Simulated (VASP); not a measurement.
Here is a VASP 6.6.1 calculation.

The input INCAR:

```
PREC     = Accurate       # precision mode
ENCUT    = 520            # plane-wave cutoff, eV
EDIFF    = 1E-6           # SCF threshold, eV
ISMEAR   = 0              # smearing method
SIGMA    = 0.02           # smearing width, eV
LREAL    = False          # projectors in reciprocal space
LASPH    = True           # aspherical terms in the spheres
NELM     = 150            # most SCF steps
ALGO     = Normal         # electronic algorithm
ISIF     = 2              # what is computed and relaxed
LWAVE    = False          # write WAVECAR
LCHARG   = False          # write CHGCAR
MAGMOM   = 0 0 0 0 0 0 0 0 0 0 0 0 0 0 0 # initial moments
LORBIT   = 11             # projections on sites
LSORBIT  = True           # spin-orbit coupling
GGA_COMPAT= False        
LORBMOM  = True         
LMAXMIX  = 4              # l up to which the mixer works
LDIPOL   = True         
IDIPOL   = 3            
DIPOL    = 0.5 0.5 0.500
GGA      = PE             # functional
IVDW     = 12             # dispersion correction
NBANDS   = 55             # bands
```

Contents of KPOINTS:

```
Automatic mesh
0
Gamma
  12 12 1
```

POSCAR

```
Zr2CO2
1.0
    3.1953533365      0.0000000000      0.0000000000
   -1.5976766682      2.7672571635      0.0000000000
    0.0000000000      0.0000000000     34.0000000000
Zr C O
2 1 2
Direct
    0.3333333333      0.6666666667      0.5434577247
    0.6666666667      0.3333333333      0.4565422753
    0.0000000000      0.0000000000      0.5000000000
    0.0000000000      0.0000000000      0.5751873716
    0.0000000000      0.0000000000      0.4248126284
```

Potentials or basis: VASP PAW PBE potentials, release 64 (Zr_sv, C, O).

Run with:

```bash
$ cat potpaw_PBE.64/Zr_sv/POTCAR potpaw_PBE.64/C/POTCAR potpaw_PBE.64/O/POTCAR > POTCAR
$ mpirun -np 1 vasp_ncl > vasp.out
```

**Question.** What does it give for the net moment?

**Answer.** 0.00 μB per cell.

**Question.** Estimate the dispersion energy per atom.

**Answer.** -0.217 eV.

Moments on the atoms (μB; x, y, z):
```
Zr  0.00 0.00 0.00
Zr  0.00 0.00 0.00
C   0.00 0.00 0.00
O   0.00 0.00 0.00
O   0.00 0.00 0.00
```

Run time: the PBE+D3(BJ) single point with spin-orbit coupling behind this (5 atoms in its input) needed 12 min of wall time on one MPI rank of Intel Xeon 6975P-C (Granite Rapids). The host was shared with other jobs.
